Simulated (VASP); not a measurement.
# LiCuCl3 (P6_3/mmc) in VASP: settings compared, part 2 of 2

VASP 6.6.1. Earlier steps stand in the parts before.

## (3) Relaxation of cell and atoms, PBE, collinear spin

This run uses another cell than the first one, of 22.12 Å³/atom.

Input file INCAR:

```
SYSTEM = LiCuCl3
ALGO     = Normal         ! electronic algorithm
EDIFF    = 1E-7           ! SCF threshold, eV
EDIFFG   = -0.01          ! ionic threshold
ENCUT    = 600            ! plane-wave cutoff, eV
GGA      = PE             ! functional
IBRION   = 2              ! ionic algorithm
ISIF     = 3              ! what is computed and relaxed
ISMEAR   = 0              ! smearing method
ISPIN    = 2              ! spin polarisation
KPAR     = 4            
LASPH    = .TRUE.         ! aspherical terms in the spheres
LCHARG   = .FALSE.        ! write CHGCAR
LMAXMIX  = 4              ! l up to which the mixer works
LORBIT   = 11             ! projections on sites
LREAL    = .FALSE.        ! projectors in reciprocal space
LWAVE    = .FALSE.        ! write WAVECAR
MAGMOM   = 0 0 0.22 0.22 0 0 0 0 0 0 ! initial moments
NELM     = 150            ! most SCF steps
NSW      = 100            ! ionic steps
PREC     = Accurate       ! precision mode
SIGMA    = 0.1            ! smearing width, eV
```

Input file KPOINTS:

```
k-points
0
G
  6 6 8
  0 0 0
```

Input file POSCAR:

```
LiCuCl3
1.0
    6.7240800000      0.0000000000      0.0000000000
   -3.3620400000      5.8232241000      0.0000000000
    0.0000000000      0.0000000000      5.6482272000
Li Cu Cl
2 2 6
Direct
    0.3333333300      0.6666666700      0.7500000000
    0.6666666700      0.3333333300      0.2500000000
    0.0000000000      0.0000000000      0.0000000000
    0.0000000000      0.0000000000      0.5000000000
    0.8333333300      0.6666666700      0.7500000000
    0.3333333300      0.1666666700      0.7500000000
    0.8333333300      0.1666666700      0.7500000000
    0.1666666700      0.3333333300      0.2500000000
    0.6666666700      0.8333333300      0.2500000000
    0.1666666700      0.8333333300      0.2500000000
```

Potentials or basis: VASP PAW PBE potentials, release 64 (Li_sv, Cu, Cl).

The run is started by

```
cat potpaw_PBE.64/Li_sv/POTCAR potpaw_PBE.64/Cu/POTCAR potpaw_PBE.64/Cl/POTCAR > POTCAR
mpirun -np 4 vasp_std > vasp.out
```

OUTCAR:

```text
SYSTEM = LiCuCl3
   EDIFF = 1E-7
   EDIFFG = -0.01
   ENCUT = 600
   GGA = PE
   IBRION = 2
   ISIF = 3
   ISMEAR = 0
   ISPIN = 2
   LASPH = .TRUE.
   LORBIT = 11
   LREAL = .FALSE.
   NELM = 150
   NSW = 100
   PREC = Accurate

 ion  position               nearest neighbor table
   1  0.333  0.667  0.750-
   2  0.667  0.333  0.250-
   3  0.000  0.000  0.000-   6 2.40   9 2.40   8 2.40   5 2.40   7 2.40  10 2.40
   4  0.000  0.000  0.500-   6 2.40   9 2.40   8 2.40   5 2.40   7 2.40  10 2.40
   5  0.833  0.667  0.750-   3 2.40   4 2.40
   6  0.333  0.167  0.750-   3 2.40   4 2.40
   7  0.833  0.167  0.750-   3 2.40   4 2.40
   8  0.167  0.333  0.250-   3 2.40   4 2.40
   9  0.667  0.833  0.250-   3 2.40   4 2.40
  10  0.167  0.833  0.250-   3 2.40   4 2.40

  LATTYP: Found a hexagonal cell.
 ALAT       =     6.7240800000
 C/A-ratio  =     0.8400000000

  Lattice vectors:

 A1 = (   6.7240800000,   0.0000000000,   0.0000000000)
 A2 = (  -3.3620400000,   5.8232241000,   0.0000000000)
 A3 = (   0.0000000000,   0.0000000000,   5.6482272000)

Analysis of symmetry for initial positions (statically):
=====================================================================
 Subroutine PRICEL returns:
 Original cell was already a primitive cell.

 Routine SETGRP: Setting up the symmetry group for a
 hexagonal supercell.

 Subroutine GETGRP returns: Found 24 space group operations
 (whereof 12 operations were pure point group operations)
 out of a pool of 24 trial point group operations.

The static configuration has the point symmetry D_3d.
 The point group associated with its full space group is D_6h.

Analysis of symmetry for dynamics (positions and initial velocities):
=====================================================================
 Subroutine PRICEL returns:
 Original cell was already a primitive cell.

 Routine SETGRP: Setting up the symmetry group for a
 hexagonal supercell.

 Subroutine GETGRP returns: Found 24 space group operations
[... 194 lines left out ...]
  -------------------------------------------------------------------------------------
  Total        0.0372142      0.0372142      2.3878142     -0.0000000      0.0000000     -0.0000000
  in kB        0.2695945      0.2695945     17.2982665     -0.0000000      0.0000000     -0.0000000
  external PRESSURE =       5.9458185 kB  Pullay stress =       0.0000000 kB
[... 113 lines left out ...]
  FREE ENERGIE OF THE ION-ELECTRON SYSTEM (eV)
  ---------------------------------------------------
  free  energy   TOTEN  =       -29.8925338526 eV

  energy  without entropy=      -29.8573371143  energy(sigma->0) =      -29.87493548

[... ionic steps 4 to 7 ...]

--------------------------------------- Ionic step        8  -------------------------------------------

 number of electron      69.9999961 magnetization       0.0009190

------------------------ aborting loop because EDIFF is reached ----------------------------------------
[... 83 lines left out ...]
--------------------------------------- Ionic step       10  -------------------------------------------

 number of electron      69.9999964 magnetization       0.0015748

 Free energy of the ion-electron system (eV)
  ---------------------------------------------------
  ext. energy  EPLUGINS =         0.00000000
  ---------------------------------------------------
  free energy    TOTEN  =       -29.92406336 eV

  energy without entropy =      -29.89136670  energy(sigma->0) =      -29.90771503

 E-fermi :   1.6469     XC(G=0):  -8.3755

 val. band max:        1.6396640881   @ k =   0.5000   0.0000   0.5000
 cond. band min:       1.6591504954   @ k =   0.3333   0.1667   0.3750
 fundamental gap:      0.0194864073
 Fermi energy:         1.6468966200

 spin component 1

 k-point     1 :       0.0000    0.0000    0.0000
  band No.  band energies     occupation
      1     -45.5845      1.00000
      2     -45.5844      1.00000
      3     -13.5131      1.00000
      4     -12.8200      1.00000
      5     -12.5772      1.00000
      6     -12.5772      1.00000
[... 1069 lines left out ...]
     41       7.7817      0.00000
     42       8.0710      0.00000

 [... further k-points ...]

 spin component 2

 k-point     1 :       0.0000    0.0000    0.0000
  band No.  band energies     occupation
      1     -45.5845      1.00000
      2     -45.5844      1.00000
      3     -13.5130      1.00000
      4     -12.8198      1.00000
      5     -12.5771      1.00000
      6     -12.5771      1.00000
[... 1108 lines left out ...]
  FREE ENERGIE OF THE ION-ELECTRON SYSTEM (eV)
  ---------------------------------------------------
  free  energy   TOTEN  =       -29.9240633589 eV

  energy  without entropy=      -29.8913667033  energy(sigma->0) =      -29.90771503

 reached required accuracy - stopping structural energy minimisation

 total charge

# of ion       s       p       d       tot
------------------------------------------
    1        1.987   0.007   0.000   1.994
    2        1.987   0.007   0.000   1.994
    3        0.300   0.302   9.159   9.761
    4        0.300   0.302   9.159   9.761
    5        1.606   3.493   0.000   5.099
    6        1.606   3.493   0.000   5.099
    7        1.606   3.493   0.000   5.099
    8        1.606   3.493   0.000   5.099
    9        1.606   3.493   0.000   5.099
   10        1.606   3.493   0.000   5.099
--------------------------------------------------
tot         14.212  21.573  18.318  54.103

 magnetization (x)

# of ion       s       p       d       tot
------------------------------------------
    1       -0.000  -0.000   0.000  -0.000
    2       -0.000  -0.000   0.000  -0.000
    3       -0.000  -0.000   0.000   0.000
    4       -0.000  -0.000   0.000   0.000
    5        0.000   0.000   0.000   0.000
    6        0.000   0.000   0.000   0.000
    7        0.000   0.000   0.000   0.000
    8        0.000   0.000   0.000   0.000
    9        0.000   0.000   0.000   0.000
   10        0.000   0.000   0.000   0.000
--------------------------------------------------
tot          0.000   0.001   0.001   0.001
```

It took 59 min on 4 MPI ranks of Intel Xeon 6975P-C (Granite Rapids), shared host; peak memory 0.9 GiB.

Results:

| Item | Value |
| --- | --- |
| Free energy | -29.9241 eV |
| Relaxed volume | 21.97 Å³/atom |
| Relaxed cell | a = 6.590 Å, b = 6.590 Å, c = 5.841 Å, α = 90.00°, β = 90.00°, γ = 120.00° |
| Space group after relaxing (to 0.1 Å) | P6_3/mmc (No. 194) |
| Energy gained by relaxing | 7.0 meV/atom |
| Ionic steps | 10 |
| Pressure after relaxing | 0.0 GPa |
| Band gap on the k mesh | zero (filled and empty bands overlap) |
| Net moment | 0.00 μB per cell |
| Valence electrons inside the program's atomic spheres | Li 1.99; Cu 9.76; Cl 5.10 |

The path:
```
step  energy change (eV)  largest force (eV/Å)  pressure (GPa)  volume (Å³)
   1              0.0000                0.3066            0.59       221.16
   2             -0.0350                0.0880           -0.29       223.79
   3             -0.0387                0.0151           -0.68       225.10
   4             -0.0570                0.0226           -0.46       222.84
   5             -0.0694                0.0439           -0.06       219.06
   6             -0.0694                0.0448           -0.04       218.94
   7             -0.0699                0.0075            0.07       218.79
   8             -0.0699                0.0053            0.08       218.77
   9             -0.0702                0.0016            0.03       219.24
  10             -0.0703                0.0004           -0.01       219.66
```

Final structure:
```
CELL_PARAMETERS angstrom
6.58962 0.00000 0.00000
-3.29481 5.70678 0.00000
0.00000 0.00000 5.84126
ATOMIC_POSITIONS crystal
Li 0.33333 0.66667 0.75000
Li 0.66667 0.33333 0.25000
Cu 0.00000 0.00000 0.00000
Cu 0.00000 0.00000 0.50000
Cl 0.83067 0.66133 0.75000
Cl 0.33867 0.16933 0.75000
Cl 0.83067 0.16933 0.75000
Cl 0.16933 0.33867 0.25000
Cl 0.66133 0.83067 0.25000
Cl 0.16933 0.83067 0.25000
```

Levels at points of the mesh, in eV from the Fermi level:
Spin up:
```tsv
k point	band 32	band 33	band 34	band 35	band 36	band 37	band 38	band 39
(0.00, 0.00, 0.00)	-0.91	-0.30	-0.30	0.37	0.37	3.22	4.02	4.22
(0.50, 0.00, 0.00)	-1.01	-0.52	-0.43	-0.23	0.32	4.88	4.92	5.22
(0.00, 0.00, 0.50)	-1.25	-0.01	-0.01	-0.01	-0.01	3.72	3.72	5.18
(0.50, 0.00, 0.50)	-1.11	-0.56	-0.56	-0.01	-0.01	4.98	4.98	5.58
```
Spin down:
```
           k point  band 33  band 34  band 35  band 36  band 37  band 38
(0.00, 0.00, 0.00)    -0.29    -0.29     0.37     0.37     3.22     4.02
(0.50, 0.00, 0.00)    -0.52    -0.43    -0.23     0.32     4.88     4.92
(0.00, 0.00, 0.50)    -0.01    -0.01    -0.01    -0.01     3.72     3.72
(0.50, 0.00, 0.50)    -0.56    -0.56    -0.01    -0.01     4.98     4.98
```

Caveat: the cutoff is under 1.25 times the usual one of these potentials, so pressure, stress and relaxed cells hold a basis-set (Pulay) error. With open d or f shells a metallic result of PBE can be an artefact of self-interaction; +U or a hybrid may open a gap.

The gap in the log of VASP goes by the Fermi energy; the results here count the filled bands.